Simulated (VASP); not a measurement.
# BN (P6_3/mmc) in VASP: further runs, part 2 of 2

VASP 6.6.1.

### Step 3. Single point, PBE0

This run uses another cell than the first one, of 5.38 Å³/atom.

The input, POSCAR:

```
BN
1.0
    2.4913353523      0.0000000000      0.0000000000
   -1.2456676762      2.1575597044      0.0000000000
    0.0000000000      0.0000000000      4.0010591823
B N
2 2
Direct
    0.0000000000      0.0000000000      0.0000000000
    0.0000000000      0.0000000000      0.5000000000
    0.3333333333      0.6666666667      0.2500000000
    0.6666666667      0.3333333333      0.7500000000
```

The input, INCAR.step1:

```
SYSTEM = BN
ALGO = Normal
EDIFF = 1E-5
ENCUT = 520
GGA = PE
ISIF = 2
ISMEAR = 0
LASPH = .TRUE.
LCHARG = .FALSE.
LREAL = .FALSE.
LWAVE = .TRUE.
NBANDS = 16
NELM = 100
PREC = Accurate
SIGMA = 0.01
```

The input, INCAR.step2:

```
SYSTEM = BN
AEXX = 0.25
ALGO = Normal
EDIFF = 1E-6
ENCUT = 520
GGA = PE
ISIF = 2
ISMEAR = 0
ISTART = 1
LASPH = .TRUE.
LCHARG = .FALSE.
LHFCALC = .TRUE.
LREAL = .FALSE.
LWAVE = .FALSE.
NBANDS = 16
NELM = 100
PREC = Accurate
PRECFOCK = Normal
SIGMA = 0.01
```

The input, KPOINTS:

```
k-points
0
G
  9 9 4
  0 0 0
```

Potentials or basis: VASP PAW PBE potentials, release 64 (B, N).

Command:

```
cat potpaw_PBE.64/B/POTCAR potpaw_PBE.64/N/POTCAR > POTCAR
cp INCAR.step1 INCAR
mpirun -np 1 vasp_std > vasp.out
cp INCAR.step2 INCAR
mpirun -np 1 vasp_std > vasp.out
```

OUTCAR:

```text
SYSTEM = BN
   AEXX = 0.25
   EDIFF = 1E-6
   ENCUT = 520
   GGA = PE
   ISIF = 2
   ISMEAR = 0
   ISTART = 1
   LASPH = .TRUE.
   LHFCALC = .TRUE.
   LREAL = .FALSE.
   NELM = 100
   PREC = Accurate
   PRECFOCK = Normal

 ion  position               nearest neighbor table
   1  0.000  0.000  0.000-   3 1.75   4 1.75   3 1.75   4 1.75   4 1.75   3 1.75   2 2.00   2 2.00

   2  0.000  0.000  0.500-   3 1.75   4 1.75   3 1.75   4 1.75   4 1.75   3 1.75   1 2.00   1 2.00

   3  0.333  0.667  0.250-   1 1.75   2 1.75   1 1.75   2 1.75   1 1.75   2 1.75
   4  0.667  0.333  0.750-   1 1.75   2 1.75   1 1.75   2 1.75   1 1.75   2 1.75

  LATTYP: Found a hexagonal cell.
 ALAT       =     2.4913353523
 C/A-ratio  =     1.6059898073

  Lattice vectors:

 A1 = (   2.4913353523,   0.0000000000,   0.0000000000)
 A2 = (  -1.2456676762,   2.1575597044,   0.0000000000)
 A3 = (   0.0000000000,   0.0000000000,   4.0010591823)

Analysis of symmetry for initial positions (statically):
=====================================================================
 Subroutine PRICEL returns:
 Original cell was already a primitive cell.

 Routine SETGRP: Setting up the symmetry group for a
 hexagonal supercell.

 Subroutine GETGRP returns: Found 24 space group operations
 (whereof 12 operations were pure point group operations)
 out of a pool of 24 trial point group operations.

The static configuration has the point symmetry D_3d.
 The point group associated with its full space group is D_6h.

Analysis of symmetry for dynamics (positions and initial velocities):
=====================================================================
 Subroutine PRICEL returns:
 Original cell was already a primitive cell.

 Routine SETGRP: Setting up the symmetry group for a
 hexagonal supercell.

 Subroutine GETGRP returns: Found 24 space group operations
 (whereof 12 operations were pure point group operations)
 out of a pool of 24 trial point group operations.

The dynamic configuration has the point symmetry D_3d.
 The point group associated with its full space group is D_6h.

 Subroutine INISYM returns: Found 24 space group operations
 (whereof 12 operations are pure point group operations),
 and found     1 'primitive' translations

----------------------------------------------------------------------------------------

                                     Primitive cell

  volume of cell :      21.5065

  direct lattice vectors                    reciprocal lattice vectors
     2.491335352  0.000000000  0.000000000     0.401391165  0.231743297  0.000000000
    -1.245667676  2.157559704  0.000000000     0.000000000  0.463486595  0.000000000
     0.000000000  0.000000000  4.001059182     0.000000000  0.000000000  0.249933819

  length of vectors
     2.491335352  2.491335352  4.001059182     0.463486595  0.463486595  0.249933819

  position of ions in fractional coordinates (direct lattice)
[... 43 lines left out ...]
  0.333333  0.000000  0.000000      6.000000
  0.444444  0.000000  0.000000      6.000000
  0.111111  0.111111  0.000000      6.000000
[... 16 lines left out ...]
  0.333333  0.222222  0.250000     24.000000
  0.333333  0.333333  0.250000      4.000000
 [... further k-points ...]
   k-points           NKPTS =     36   k-points in BZ     NKDIM =    324   number of bands    NBANDS=     16
   number of dos      NEDOS =    301   number of ions     NIONS =      4
   total plane-waves  NPLWV =  12000
   dimension x,y,z NGX =    20 NGY =   20 NGZ =   30
   dimension x,y,z NGXF=    40 NGYF=   40 NGZF=   60
   ions per type =               2   2
   NGX,Y,Z   is equivalent  to a cutoff of  13.35, 13.35, 12.47 a.u.
   NGXF,Y,Z  is equivalent  to a cutoff of  26.69, 26.69, 24.93 a.u.
 SYSTEM =  BN
   PREC   = accura    normal or accurate (medium, high low for compatibility)
   ISTART =      1    job   : 0-new  1-cont  2-samecut
   ICHARG =      0    charge: 1-file 2-atom 10-const
   ISPIN  =      1    spin polarized calculation?
   LNONCOLLINEAR =      F non collinear calculations
   LSORBIT =      F    spin-orbit coupling
   LASPH  =      T    aspherical Exc in radial PAW
   ENCUT  =  520.0 eV  38.22 Ry    6.18 a.u.   4.63  4.63  7.44*2*pi/ulx,y,z
   NELM   =    100;   NELMIN=  2; NELMDL=  0     # of ELM steps
   EDIFF  = 0.1E-05   stopping-criterion for ELM
   LREAL  =      F    real-space projection
   EDIFFG = 0.1E-04   stopping-criterion for IOM
   NSW    =      0    number of steps for IOM
   IBRION =     -1    ionic relax: 0-MD 1-quasi-New 2-CG
   NFREE  =      0    steps in history (QN), initial steepest desc. (CG)
   ISIF   =      2    stress and relaxation
   ISYM   =      3    0-nonsym 1-usesym 2-fastsym
   POTIM  = 0.5000    time-step for ionic-motion
   TEBEG  =    0.0;   TEEND  =   0.0 temperature during run
   PSTRESS=    0.0 pullay stress
   NELECT =      16.0000    total number of electrons
   NUPDOWN=      -1.0000    fix difference up-down
   EMIN   =  10.00;   EMAX   =-10.00  energy-range for DOS
   EFERMI =   0.00;   METHOD = LEGACY
   ISMEAR =     0;   SIGMA  =   0.01  broadening in eV -4-tet -1-fermi 0-gaus
   EFERMI_NEDOS =   21; number of points for ismear=-14 and -15
   IALGO  =     38    algorithm
   IMIX   =      1    mixing-type and parameters
     AMIX     =   0.40;   BMIX     =  1.00
     AMIX_MAG =   1.60;   BMIX_MAG =  1.00
  volume/ion in A,a.u.               =       5.38        36.28
  Fermi-wavevector in a.u.,A,eV,Ry     =   1.483400  2.803219 29.939272  2.200474
  Thomas-Fermi vector in A             =   2.597066
   LORBIT       =      0    0 simple, 1 ext, 2 COOP (PROOUT), +10 PAW based schemes
   GGA     = PE    functional components
   LHFCALC =     T    Hartree Fock is set to
   PRECFOCK=normal    Normal, Fast or Accurate (Low or Medium for compatibility)
   ENCUT4O =  -1.0   cutoff for four orbital integrals eV
   NKREDX  =     1    reduce k-point grid by
   NKREDY  =     1    reduce k-point grid by
   NKREDZ  =     1    reduce k-point grid by
   AEXX    =    0.2500 exact exchange contribution
   HFSCREEN=    0.0000 screening length (either q_TF or 0.3 A-1)
   HFSCREENC=   0.0000 screening length for correlation (either q_TF or 0.3 A-1)
   ENCUTFOCK=  -1.0 apply spherical cutoff to Coloumb kernel
   IVDW    =     0    specifies the selected vdW correction
   LEPSILON=     F    determine dielectric tensor
   LRPA    =     F    only Hartree local field effects (RPA)
 non-spin polarized calculation
 Gauss-broadening in eV      SIGMA  =   0.01
  energy-cutoff  :      520.00
  volume of cell :       21.51
 maximum number of plane-waves:       590
 NGX is ok and might be reduce to    20

 number of electron      15.9999997 magnetization

 Free energy of the ion-electron system (eV)
  ---------------------------------------------------
  ext. energy  EPLUGINS =         0.00000000
  ---------------------------------------------------
  free energy    TOTEN  =       -35.03789265 eV

  energy without entropy =      -35.03789265  energy(sigma->0) =      -35.03789265

 E-fermi :   9.1527     XC(G=0): -10.7096

 val. band max:        9.1010295837   @ k =   0.2222   0.0000   0.0000
 cond. band min:      12.4764018011   @ k =   0.3333   0.3333   0.0000
 fundamental gap:      3.3753722173
 Fermi energy:         9.1527214848

 k-point     1 :       0.0000    0.0000    0.0000
  band No.  band energies     occupation
      1     -15.3432      2.00000
      2      -9.8245      2.00000
      3      -4.2967      2.00000
      4       7.4777      2.00000
      5       7.4777      2.00000
      6       8.4049      2.00000
[... 433 lines left out ...]
      3      -3.4942      2.00000
      4      -1.1327      2.00000
      5      -0.6204      2.00000
      6      -0.6204      2.00000
[... 8 lines left out ...]
     15      27.0933      0.00000
     16      27.0933      0.00000

 [... further k-points ...]

------------------------ aborting loop because EDIFF is reached ----------------------------------------

  FORCE on cell =-STRESS in cart. coord.  units (eV):
  Direction    XX          YY          ZZ          XY          YZ          ZX
  --------------------------------------------------------------------------------------
  -------------------------------------------------------------------------------------
  Total       -1.2116204     -1.2116204     -0.7154767      0.0000000      0.0000000     -0.0000000
  in kB      -90.2624591    -90.2624591    -53.3010910      0.0000000      0.0000000     -0.0000000
  external PRESSURE =     -77.9420031 kB  Pullay stress =       0.0000000 kB

 VOLUME and BASIS-vectors are now :
 -----------------------------------------------------------------------------
  energy-cutoff  :      520.00
  volume of cell :       21.51
      direct lattice vectors                 reciprocal lattice vectors
     2.491335352  0.000000000  0.000000000     0.401391165  0.231743297  0.000000000
    -1.245667676  2.157559704  0.000000000     0.000000000  0.463486595  0.000000000
     0.000000000  0.000000000  4.001059182     0.000000000  0.000000000  0.249933819

 POSITION                                       TOTAL-FORCE (eV/Angst)
 -----------------------------------------------------------------------------------
      0.00000      0.00000      0.00000         0.000000      0.000000      0.000000
      0.00000      0.00000      2.00053         0.000000      0.000000      0.000000
     -0.00000      1.43837      1.00026        -0.000000      0.000000     -0.000000
      1.24567      0.71919      3.00079         0.000000      0.000000      0.000000
 -----------------------------------------------------------------------------------
    total drift:                                0.000000     -0.000000     -0.000000

  FREE ENERGIE OF THE ION-ELECTRON SYSTEM (eV)
  ---------------------------------------------------
  free  energy   TOTEN  =       -35.0378926496 eV

  energy  without entropy=      -35.0378926496  energy(sigma->0) =      -35.03789265
```

It took 59 min on 1 thread of Oxide Virtual Turin-like, shared host; peak memory 0.12 GiB.

What came out:

```
Free energy            : -35.0379 eV
Pressure               : -7.8 GPa
Band gap on the k mesh : 3.38 eV (least direct gap 7.49 eV)
```

Caveat: the cell stands under tension; the PAW data sets were made with another functional, which shifts forces and pressure a little.
